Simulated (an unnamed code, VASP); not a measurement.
**CuO in VASP and in the unnamed code**

Contents of INCAR:

```
ALGO = Normal
EDIFF = 1E-6
ENCUT = 520
GGA = CA
ISIF = 2
ISMEAR = -1
LASPH = T
LCHARG = F
LDAU = T
LDAUJ = 0 0
LDAUL = 2 -1
LDAUPRINT = 1
LDAUTYPE = 2
LDAUU = 8 0
LMAXMIX = 4
LREAL = F
LWAVE = F
NBANDS = 44
NELM = 150
PREC = Accurate
SIGMA = 0.05
```

File KPOINTS:

```
k-points
0
Gamma
  9 5 5
```

POSCAR

```
CuO
1.0
    2.3418500000     -1.7113000000      0.0000000000
   -1.4918200000     -1.7113000000     -5.0578700000
    2.3418500000      5.1339000000      0.0000000000
Cu O
4 4
Direct
    0.3213271600      0.9565765600      0.2905417800
    0.6786728400      0.0434234400      0.7094582200
    0.3225567000      0.5218645100      0.6836463300
    0.6774433000      0.4781354900      0.3163536700
    0.4176716400      0.7073204800      0.0098998500
    0.4139283600      0.7926795200      0.6585001500
    0.2249395900      0.3481680500      0.0734239800
    0.9434604100      0.1518319500      0.2581760200
```

Contents of input.yaml:

```yaml
crystal:
  lattice:
    - [2.34185, -1.7113, 0.0]
    - [-1.49182, -1.7113, -5.05787]
    - [2.34185, 5.1339, 0.0]
  atoms:
    - { symbol: Cu, position: [0.32132716, 0.95657656, 0.29054178] }
    - { symbol: Cu, position: [0.67867284, 0.04342344, 0.70945822] }
    - { symbol: Cu, position: [0.3225567, 0.52186451, 0.68364633] }
    - { symbol: Cu, position: [0.6774433, 0.47813549, 0.31635367] }
    - { symbol: O, position: [0.41767164, 0.70732048, 0.00989985] }
    - { symbol: O, position: [0.41392836, 0.79267952, 0.65850015] }
    - { symbol: O, position: [0.22493959, 0.34816805, 0.07342398] }
    - { symbol: O, position: [0.94346041, 0.15183195, 0.25817602] }
hamiltonian:
  xc: lda
  pseudopotentials: { kind: paw }
  hubbard: { sites: [{ species: Cu, l: d, u_eff: 8.0 }] }
kpoints:
  mp_grid: { grid: [9, 5, 5] }
  band_path:
    path:
      - [[0.5, 0.0, 0.0], [0.0, 0.0, 0.0], [0.0, -0.5, 0.0]]
      - [[0.5, -0.5, 0.0], [0.0, 0.0, 0.0], [0.0, 0.5, -0.5]]
      - [[0.5, 0.5, -0.5], [0.0, 0.0, 0.0], [0.0, 0.0, -0.5]]
      - [[0.5, 0.0, -0.5], [0.0, 0.0, 0.0]]
    npoints: 10
scf:
  occupations: { method: fermi_dirac, width: 0.05 }
  n_extra_bands: 20
output:
  forces: true
  stress: true
  eigenvalues: true
  fatbands: false
```

Alike in both runs: functional LDA; k mesh 9 × 5 × 5; occupations fermi-dirac, width 0.05 eV; no spin polarisation; Hubbard terms Cu d U = 8.0 eV.

```csv
,VASP,unnamed code
version,VASP 6.6.1,unnamed code
potentials or method,"VASP PAW LDA potentials, release 64 (Cu, O)",unnamed-code PAW
plane-wave cutoff (eV),520,420
valence electrons in the cell,68,100
task,single point,band structure
```

|  | VASP | unnamed code | unnamed code less VASP |
| --- | --- | --- | --- |
| gap on the k mesh at the Fermi level (eV) | none | none | - |
| rms of the force components (eV/Å) | 3.629 | 4.976 | +1.3465 |

LDA's correlation is that of Perdew and Zunger in VASP and of Perdew and Wang (1992) in the unnamed code. The programs project onto different local orbitals, so the same U acts differently, and such runs can settle in different states. Atom by atom the forces differ by 1.408 eV/Å (rms over components). A gap of «none» marks a metal or a gap that the smearing closes. VASP's potentials hold 68 valence electrons a cell and the unnamed code's 100, so a difference there can come from the potentials and not from the codes.

Run times:

- unnamed code: 50 s of wall time on 4 threads of an Arm Neoverse V2, started by `dft run input.yaml --threads 4 --pin off --max-ram 11264MiB --backend cpu --events-out ev --progress --plain --runs-dir out`.

Each run was timed once on a shared host, so it is rough. A run may also have computed things that aren't shown. The unnamed code was a development build. These times show the scale of the cost.
